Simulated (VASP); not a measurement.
# InGaN2 (P3m1) in VASP: notebook

The runs below take InGaN2 through single point, with r2SCAN.

All numbers are computed with VASP 6.6.1; they aren't measurements. Logs are shortened: lines on timing, memory, paths and dates and some standing lists are left out, and cuts for length are marked.

## 1. The cell of the first run

The structure is trigonal, space group P3m1 (No. 156). Conventional cell: a = 3.422 Å, b = 3.422 Å, c = 5.588 Å, α = 90.00°, β = 90.00°, γ = 120.00°. Within 2.8 Å of In (site symmetry 3m) lie 4 N at 2.14 to 2.21 Å. Ga (site symmetry 3m) has 4 N at 1.95 to 2.06 Å within 2.6 Å. Within 2.6 Å of N (site symmetry 3m) lie 1 Ga at 1.95 Å and 3 In at 2.14 Å. N (site symmetry 3m) has 3 Ga at 2.06 Å and 1 In at 2.21 Å within 2.7 Å.

## 2. Single point, r2SCAN

POSCAR reads:

```
InGaN2
1.0
    3.4218007085      0.0000000000      0.0000000000
   -1.7109003492      2.9633663356      0.0000000000
    0.0000000000      0.0000000000      5.5883797205
In Ga N
1 1 2
Direct
    0.0000000000      0.0000000000      0.9984020000
    0.6666666667      0.3333333333      0.4953560000
    0.6666666667      0.3333333333      0.1456170000
    0.0000000000      0.0000000000      0.6022240000
```

INCAR.step1 reads:

```
SYSTEM = InGaN2
PREC = Accurate
ENCUT = 660
ISMEAR = 1
SIGMA = 0.0638
LREAL = .FALSE.
LASPH = .TRUE.
NELM = 120
NBANDS = 26
GGA = PE
ALGO = Normal
EDIFF = 1E-5
LWAVE = .TRUE.
LCHARG = .FALSE.
GGA_COMPAT = .FALSE.
```

INCAR.step2 reads:

```
SYSTEM = InGaN2
PREC = Accurate
ENCUT = 660
EDIFF = 1E-6
ISMEAR = 1
SIGMA = 0.0638
LREAL = .FALSE.
LASPH = .TRUE.
NELM = 120
ALGO = Normal
ISIF = 2
LWAVE = .FALSE.
LCHARG = .FALSE.
METAGGA = R2SCAN
LMIXTAU = .TRUE.
NBANDS = 26
ISTART = 1
GGA_COMPAT = .FALSE.
```

KPOINTS reads:

```
regular mesh
0
G
  6 6 3
  0 0 0
```

Potentials or basis: VASP PAW PBE potentials, release 64 (In_d, Ga_d, N).

The run is started by

```console
> cat potpaw_PBE.64/In_d/POTCAR potpaw_PBE.64/Ga_d/POTCAR potpaw_PBE.64/N/POTCAR > POTCAR
> cp INCAR.step1 INCAR
> mpirun -np 1 vasp_std > vasp.out
> cp INCAR.step2 INCAR
> mpirun -np 1 vasp_std > vasp.out
```

OUTCAR:

```text
SYSTEM = InGaN2
   PREC = Accurate
   ENCUT = 660
   EDIFF = 1E-6
   ISMEAR = 1
   LREAL = .FALSE.
   LASPH = .TRUE.
   NELM = 120
   ISIF = 2
   METAGGA = R2SCAN
   ISTART = 1

 ion  position               nearest neighbor table
   1  0.000  0.000  0.998-   3 2.14   3 2.14   3 2.14   4 2.21   2 3.41   2 3.41   2 3.41   2 3.44
                             2 3.44   2 3.44
   2  0.667  0.333  0.495-   3 1.95   4 2.06   4 2.06   4 2.06   1 3.41   1 3.41   1 3.41   1 3.44
                             1 3.44   1 3.44
   3  0.667  0.333  0.146-   2 1.95   1 2.14   1 2.14   1 2.14
   4  0.000  0.000  0.602-   2 2.06   2 2.06   2 2.06   1 2.21

  LATTYP: Found a hexagonal cell.
 ALAT       =     3.4218007085
 C/A-ratio  =     1.6331692569

  Lattice vectors:

 A1 = (   3.4218007085,   0.0000000000,   0.0000000000)
 A2 = (  -1.7109003492,   2.9633663356,   0.0000000000)
 A3 = (   0.0000000000,   0.0000000000,   5.5883797205)

Analysis of symmetry for initial positions (statically):
=====================================================================
 Subroutine PRICEL returns:
 Original cell was already a primitive cell.

 Routine SETGRP: Setting up the symmetry group for a
 hexagonal supercell.

 Subroutine GETGRP returns: Found  6 space group operations
 (whereof  6 operations were pure point group operations)
 out of a pool of 24 trial point group operations.

The static configuration has the point symmetry C_3v.

Analysis of symmetry for dynamics (positions and initial velocities):
=====================================================================
 Subroutine PRICEL returns:
 Original cell was already a primitive cell.

 Routine SETGRP: Setting up the symmetry group for a
 hexagonal supercell.

 Subroutine GETGRP returns: Found  6 space group operations
 (whereof  6 operations were pure point group operations)
 out of a pool of 24 trial point group operations.

The dynamic configuration has the point symmetry C_3v.

 Subroutine INISYM returns: Found  6 space group operations
 (whereof  6 operations are pure point group operations),
 and found     1 'primitive' translations

----------------------------------------------------------------------------------------

                                     Primitive cell

  volume of cell :      56.6664

  direct lattice vectors                    reciprocal lattice vectors
     3.421800709  0.000000000  0.000000000     0.292243788  0.168727029  0.000000000
    -1.710900349  2.963366336  0.000000000     0.000000000  0.337454060  0.000000000
     0.000000000  0.000000000  5.588379720     0.000000000  0.000000000  0.178942744

  length of vectors
     3.421800709  3.421800702  5.588379720     0.337454059  0.337454060  0.178942744

  position of ions in fractional coordinates (direct lattice)
     0.000000000  0.000000000  0.998402000
     0.666666667  0.333333333  0.495356000
     0.666666667  0.333333333  0.145617000
     0.000000000  0.000000000  0.602224000

  ion indices of the primitive-cell ions
   primitive index   ion index
                 1           1
                 2           2
                 3           3
                 4           4

----------------------------------------------------------------------------------------

 KPOINTS: regular mesh

Automatic generation of k-mesh.
 Grid dimensions read from file:
 generate k-points for:    6    6    3

 Generating k-lattice:

  Cartesian coordinates                     Fractional coordinates (reciprocal lattice)
     0.048707298  0.028121172  0.000000000     0.166666667  0.000000000  0.000000000
     0.000000000  0.056242343  0.000000000     0.000000000  0.166666667  0.000000000
     0.000000000  0.000000000  0.059647581     0.000000000  0.000000000  0.333333333

  Length of vectors
     0.056242343  0.056242343  0.059647581

  Shift w.r.t. Gamma in fractional coordinates (k-lattice)
     0.000000000  0.000000000  0.000000000

 Subroutine IBZKPT returns following result:
 ===========================================

 Found     17 irreducible k-points:

 Following reciprocal coordinates:
            Coordinates               Weight
  0.000000  0.000000  0.000000      1.000000
  0.166667  0.000000  0.000000      6.000000
  0.333333  0.000000  0.000000      6.000000
  0.500000  0.000000  0.000000      3.000000
  0.166667  0.166667  0.000000      6.000000
  0.333333  0.166667  0.000000     12.000000
[... 9 lines left out ...]
 -0.166667  0.500000  0.333333     12.000000
  0.333333  0.333333  0.333333      4.000000
   k-points           NKPTS =     17   k-points in BZ     NKDIM =     17   number of bands    NBANDS=     26
   number of dos      NEDOS =    301   number of ions     NIONS =      4
   total plane-waves  NPLWV =  43200
   dimension x,y,z NGX =    30 NGY =   30 NGZ =   48
   dimension x,y,z NGXF=    60 NGYF=   60 NGZF=   96
   ions per type =               1   1   2
   NGX,Y,Z   is equivalent  to a cutoff of  14.58, 14.58, 14.28 a.u.
   NGXF,Y,Z  is equivalent  to a cutoff of  29.15, 29.15, 28.56 a.u.
 SYSTEM =  InGaN2
   PREC   = accura    normal or accurate (medium, high low for compatibility)
   ISTART =      1    job   : 0-new  1-cont  2-samecut
   ICHARG =      0    charge: 1-file 2-atom 10-const
   ISPIN  =      1    spin polarized calculation?
   LNONCOLLINEAR =      F non collinear calculations
   LSORBIT =      F    spin-orbit coupling
   LASPH  =      T    aspherical Exc in radial PAW
   ENCUT  =  660.0 eV  48.51 Ry    6.96 a.u.   7.17  7.17 11.71*2*pi/ulx,y,z
   NELM   =    120;   NELMIN=  2; NELMDL=  0     # of ELM steps
   EDIFF  = 0.1E-05   stopping-criterion for ELM
   LREAL  =      F    real-space projection
   EDIFFG = 0.1E-04   stopping-criterion for IOM
   NSW    =      0    number of steps for IOM
   IBRION =     -1    ionic relax: 0-MD 1-quasi-New 2-CG
   NFREE  =      0    steps in history (QN), initial steepest desc. (CG)
   ISIF   =      2    stress and relaxation
   ISYM   =      2    0-nonsym 1-usesym 2-fastsym
   POTIM  = 0.5000    time-step for ionic-motion
   TEBEG  =    0.0;   TEEND  =   0.0 temperature during run
   PSTRESS=    0.0 pullay stress
   NELECT =      36.0000    total number of electrons
   NUPDOWN=      -1.0000    fix difference up-down
   EMIN   =  10.00;   EMAX   =-10.00  energy-range for DOS
   EFERMI =   0.00;   METHOD = LEGACY
   ISMEAR =     1;   SIGMA  =   0.06  broadening in eV -4-tet -1-fermi 0-gaus
   EFERMI_NEDOS =   21; number of points for ismear=-14 and -15
   IALGO  =     38    algorithm
   IMIX   =      4    mixing-type and parameters
     AMIX     =   0.40;   BMIX     =  1.00
     AMIX_MAG =   1.60;   BMIX_MAG =  1.00
  volume/ion in A,a.u.               =      14.17        95.60
  Fermi-wavevector in a.u.,A,eV,Ry     =   1.407344  2.659495 26.947942  1.980618
  Thomas-Fermi vector in A             =   2.529613
   LORBIT       =      0    0 simple, 1 ext, 2 COOP (PROOUT), +10 PAW based schemes
   METAGGA = R2SCAN    functional components
   LHFCALC =     F    Hartree Fock is set to
   AEXX    =    0.0000 exact exchange contribution
   IVDW    =     0    specifies the selected vdW correction
   LEPSILON=     F    determine dielectric tensor
   LRPA    =     F    only Hartree local field effects (RPA)
 non-spin polarized calculation
 Methfessel and Paxton  Order N= 1 SIGMA  =   0.06
  energy-cutoff  :      660.00
  volume of cell :       56.67
 maximum number of plane-waves:      2205
 NGX is ok and might be reduce to    30
   NGX = 15   NGY = 15   NGZ = 23

 number of electron      35.9999996 magnetization

 Free energy of the ion-electron system (eV)
  ---------------------------------------------------
  ext. energy  EPLUGINS =         0.00000000
  ---------------------------------------------------
  free energy    TOTEN  =       -53.45471035 eV

  energy without entropy =      -53.45477889  energy(sigma->0) =      -53.45473320

 E-fermi :   5.3829     XC(G=0): -11.6720

 val. band max:        5.3292202004   @ k =   0.0000   0.0000   0.0000
 cond. band min:       5.7824516719   @ k =   0.0000   0.0000   0.0000
 fundamental gap:      0.4532314715
 Fermi energy:         5.3829308265

 k-point     1 :       0.0000    0.0000    0.0000
  band No.  band energies     occupation
      1     -10.4083      2.00000
      2     -10.1279      2.00000
      3      -8.7412      2.00000
      4      -8.7412      2.00000
      5      -8.6782      2.00000
      6      -8.5922      2.00000
[... 18 lines left out ...]
     25      16.9468      0.00000
     26      16.9468      0.00000

 k-point     2 :       0.1667    0.0000    0.0000
  band No.  band energies     occupation
      1     -10.3347      2.00000
      2     -10.0966      2.00000
      3      -8.7154      2.00000
      4      -8.6929      2.00000
      5      -8.6238      2.00000
      6      -8.5894      2.00000
[... 18 lines left out ...]
     25      16.4225      0.00000
     26      16.9849      0.00000

 k-point     3 :       0.3333    0.0000    0.0000
  band No.  band energies     occupation
      1     -10.3197      2.00000
      2      -9.9981      2.00000
      3      -8.6772      2.00000
      4      -8.6712      2.00000
      5      -8.6224      2.00000
      6      -8.5740      2.00000
[... 18 lines left out ...]
     25      16.3225      0.00000
     26      17.5545      0.00000

 k-point     4 :       0.5000    0.0000    0.0000
  band No.  band energies     occupation
      1     -10.3464      2.00000
      2      -9.9563      2.00000
      3      -8.6707      2.00000
      4      -8.6686      2.00000
      5      -8.6256      2.00000
      6      -8.5561      2.00000
[... 18 lines left out ...]
     25      16.9843      0.00000
     26      17.8762      0.00000
[... 293 lines left out ...]
      1     -10.3200      2.00000
      2      -9.9133      2.00000
      3      -8.6694      2.00000
      4      -8.6598      2.00000
      5      -8.6298      2.00000
      6      -8.5682      2.00000
[... 18 lines left out ...]
     25      16.5626      0.00000
     26      17.4969      0.00000

 k-point    16 :      -0.1667    0.5000    0.3333
  band No.  band energies     occupation
      1     -10.3192      2.00000
      2      -9.9138      2.00000
      3      -8.6731      2.00000
      4      -8.6628      2.00000
      5      -8.6195      2.00000
      6      -8.5709      2.00000
[... 18 lines left out ...]
     25      16.3456      0.00000
     26      17.7117      0.00000

 k-point    17 :       0.3333    0.3333    0.3333
  band No.  band energies     occupation
      1     -10.3212      2.00000
      2      -9.8970      2.00000
      3      -8.6743      2.00000
      4      -8.6353      2.00000
      5      -8.6196      2.00000
      6      -8.5857      2.00000
[... 18 lines left out ...]
     25      17.3676      0.00000
     26      17.6850      0.00000

------------------------ aborting loop because EDIFF is reached ----------------------------------------

  FORCE on cell =-STRESS in cart. coord.  units (eV):
  Direction    XX          YY          ZZ          XY          YZ          ZX
  --------------------------------------------------------------------------------------
  -------------------------------------------------------------------------------------
  Total       -2.4628681     -2.4628681     -2.4632451     -0.0000000      0.0000000     -0.0000000
  in kB      -69.6347105    -69.6347103    -69.6453700     -0.0000001      0.0000000     -0.0000000
  external PRESSURE =     -69.6382636 kB  Pullay stress =       0.0000000 kB

 VOLUME and BASIS-vectors are now :
 -----------------------------------------------------------------------------
  energy-cutoff  :      660.00
  volume of cell :       56.67
      direct lattice vectors                 reciprocal lattice vectors
     3.421800709  0.000000000  0.000000000     0.292243788  0.168727029  0.000000000
    -1.710900349  2.963366336  0.000000000     0.000000000  0.337454060  0.000000000
     0.000000000  0.000000000  5.588379720     0.000000000  0.000000000  0.178942744

 POSITION                                       TOTAL-FORCE (eV/Angst)
 -----------------------------------------------------------------------------------
      0.00000      0.00000      5.57945         0.000000     -0.000000      0.113878
      1.71090      0.98779      2.76824        -0.000000     -0.000000     -0.103405
      1.71090      0.98779      0.81376         0.000000     -0.000000     -0.072514
      0.00000      0.00000      3.36546         0.000000      0.000000      0.062042
 -----------------------------------------------------------------------------------
    total drift:                               -0.000001      0.000000     -0.002516

  FREE ENERGIE OF THE ION-ELECTRON SYSTEM (eV)
  ---------------------------------------------------
  free  energy   TOTEN  =       -53.4547103549 eV

  energy  without entropy=      -53.4547788870  energy(sigma->0) =      -53.45473320
```

Run time: 5.1 min. Hardware: 1 thread of Intel Xeon 8259CL, shared host; peak memory 0.23 GiB.

What came out:

* Free energy: -53.4547 eV
* Pressure: -7.0 GPa
* Largest force: 0.114 eV/Å
* Band gap on the k mesh: 0.45 eV

Forces in eV/Å, atoms in the order of the input:
```
In   0.000  0.000  0.114
Ga   0.000  0.000 -0.103
N    0.000  0.000 -0.073
N    0.000  0.000  0.062
```

Caveat: the cell stands under tension; semilocal functionals underestimate gaps, and a narrow one can read as zero; the PAW data sets were made with another functional, which shifts forces and pressure a little; spin-orbit coupling is left out, which moves the levels of the heavy elements.

## 3. Single point, r2SCAN

This run uses another cell than the first one, of 14.44 Å³/atom.

POSCAR reads:

```
InGaN2
1.0
    3.4440208163      0.0000000000      0.0000000000
   -1.7220104031      2.9826095133      0.0000000000
    0.0000000000      0.0000000000      5.6246689173
In Ga N
1 1 2
Direct
    0.0000000000      0.0000000000      0.9984020000
    0.6666666667      0.3333333333      0.4953560000
    0.6666666667      0.3333333333      0.1456170000
    0.0000000000      0.0000000000      0.6022240000
```

INCAR.step1 reads:

```
SYSTEM = InGaN2
  PREC = Accurate
  ENCUT = 660
  ISMEAR = 1
  SIGMA = 0.0506
  LREAL = .FALSE.
  LASPH = .TRUE.
  NELM = 120
  NBANDS = 26
  GGA = PE
  ALGO = Normal
  EDIFF = 1E-5
  LWAVE = .TRUE.
  LCHARG = .FALSE.
  GGA_COMPAT = .FALSE.
```

INCAR.step2 reads:

```
SYSTEM = InGaN2
  PREC = Accurate
  ENCUT = 660
  EDIFF = 1E-6
  ISMEAR = 1
  SIGMA = 0.0506
  LREAL = .FALSE.
  LASPH = .TRUE.
  NELM = 120
  ALGO = Normal
  ISIF = 2
  LWAVE = .FALSE.
  LCHARG = .TRUE.
  METAGGA = R2SCAN
  LMIXTAU = .TRUE.
  LELF = .TRUE.
  LVHAR = .TRUE.
  NBANDS = 26
  ISTART = 1
  GGA_COMPAT = .FALSE.
```

KPOINTS is that of step 2.

Potentials or basis: VASP PAW PBE potentials, release 64 (In_d, Ga_d, N).

The run is started by

```console
> cat potpaw_PBE.64/In_d/POTCAR potpaw_PBE.64/Ga_d/POTCAR potpaw_PBE.64/N/POTCAR > POTCAR
> cp INCAR.step1 INCAR
> mpirun -np 1 vasp_std > vasp.out
> cp INCAR.step2 INCAR
> mpirun -np 1 vasp_std > vasp.out
```

It took 4.7 min on 1 thread of Intel Xeon 8259CL, shared host; peak memory 0.23 GiB.

The run converged. Its results:

* Free energy: -53.3985 eV
* Pressure: -9.5 GPa
* Largest force: 0.168 eV/Å
* Band gap on the k mesh: 0.36 eV

Forces on the atoms (eV/Å):
```
In   0.000  0.000  0.168
Ga   0.000  0.000 -0.163
N    0.000  0.000 -0.088
N    0.000  0.000  0.082
```

Stress tensor (GPa, compression positive):
```
-9.42  0.00  0.00
 0.00 -9.42  0.00
 0.00  0.00 -9.57
```

Levels at points of the mesh, in eV from the valence-band top:
```csv
k point,band 16,band 17,band 18,band 19,band 20,band 21
"(0.00, 0.00, 0.00)",-0.28,0.00,0.00,0.36,3.42,7.81
"(0.50, 0.00, 0.00)",-2.50,-1.95,-0.84,4.19,5.12,5.40
```

Caveat: the cell stands under tension; semilocal functionals underestimate gaps, and a narrow one can read as zero; the PAW data sets were made with another functional, which shifts forces and pressure a little; spin-orbit coupling is left out, which moves the levels of the heavy elements.
